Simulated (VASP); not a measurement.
Rb3ClO, 5 atoms in the cell. Symmetry: Pm-3m, No. 221, cubic system. Conventional cell: a = 5.401 Å, b = 5.401 Å, c = 5.401 Å, α = 90.00°, β = 90.00°, γ = 90.00°. Within 3.6 Å of Rb (site symmetry 4/mmm) lie 2 O at 2.70 Å. Cl (site symmetry m-3m) has 12 Rb at 3.82 Å and 8 O at 4.68 Å within 5.0 Å. O (site symmetry m-3m) has 6 Rb at 2.70 Å within 3.6 Å. 

* Program: VASP 6.6.1
* Task: single point
* Functional: PBEsol
* Potentials or basis: VASP PAW PBE potentials, release 64 (Rb_sv, Cl, O)
* Cutoff: 600 eV
* k mesh: 4 × 4 × 4
* Occupations: gaussian, width 0.01 eV
* Spin: no spin polarisation
* Dipole correction: no
* Further INCAR settings: ALGO = Normal; EDIFF = 1e-06; NBANDS = 28

Potentials or basis: VASP PAW PBE potentials, release 64 (Rb_sv, Cl, O).

Launch:

```sh
$ cat potpaw_PBE.64/Rb_sv/POTCAR potpaw_PBE.64/Cl/POTCAR potpaw_PBE.64/O/POTCAR > POTCAR
$ mpirun -np 1 vasp_std > vasp.out
```

Hardware: 1 thread of Intel(R) Xeon(R) Processor (Emerald Rapids), on a shared host.

**Question.** Estimate the wall time of this run.

**Answer.** It took 75 s on 1 thread of Intel(R) Xeon(R) Processor (Emerald Rapids) (shared host), peak memory 0.33 GiB. Counts: scf iterations 16, k points 10.
